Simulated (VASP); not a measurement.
Write the native input for VASP 6.6.1 that does the following.

- Task: single point
- Functional: LDA
- Potentials or basis: VASP PAW LDA potentials, release 64 (Sr_sv)
- Cutoff: 520 eV
- k mesh: 6 × 6 × 8
- Occupations: gaussian, width 0.05 eV
- Spin: no spin polarisation
- Dipole correction: no
- Further INCAR settings: ALGO = Normal; EDIFF = 1e-06; NBANDS = 11

The structure of Sr lies in POSCAR:

```
Sr
1.0
   11.2973022819      0.0000000000      0.0000000000
   -5.6486511409      9.7837507703      0.0000000000
    0.0000000000      0.0000000000      4.1820580779
Sr
1
Direct
    0.0000000000      0.0000000000      0.0000000000
```

This isn't the form of Sr at room conditions, which is fcc.

This cell differs from its parent crystal: ratio of the length along z to the lengths across it x 0.92, volume and fractional coordinates fixed.

One way to write it, as run:

INCAR

```
PREC = Accurate
ENCUT = 520
EDIFF = 1E-6
ISMEAR = 0
SIGMA = 0.05
LREAL = F
LASPH = T
NELM = 100
ALGO = Normal
ISIF = 2
LWAVE = F
LCHARG = T
GGA = CA
LELF = T
LVHAR = T
NBANDS = 11
```

KPOINTS

```
Automatic mesh
0
Gamma
  6 6 8
```

Potentials or basis: VASP PAW LDA potentials, release 64 (Sr_sv).

Launch:

```bash
$ cat potpaw_LDA.64/Sr_sv/POTCAR > POTCAR
$ mpirun -np 1 vasp_std > vasp.out
```

It gave:

```
Pressure : 0.1 GPa
```

Wall time 2.4 min on 1 thread of Intel(R) Xeon(R) Platinum 8559C (Emerald Rapids), on a shared host, peak memory 0.48 GiB.
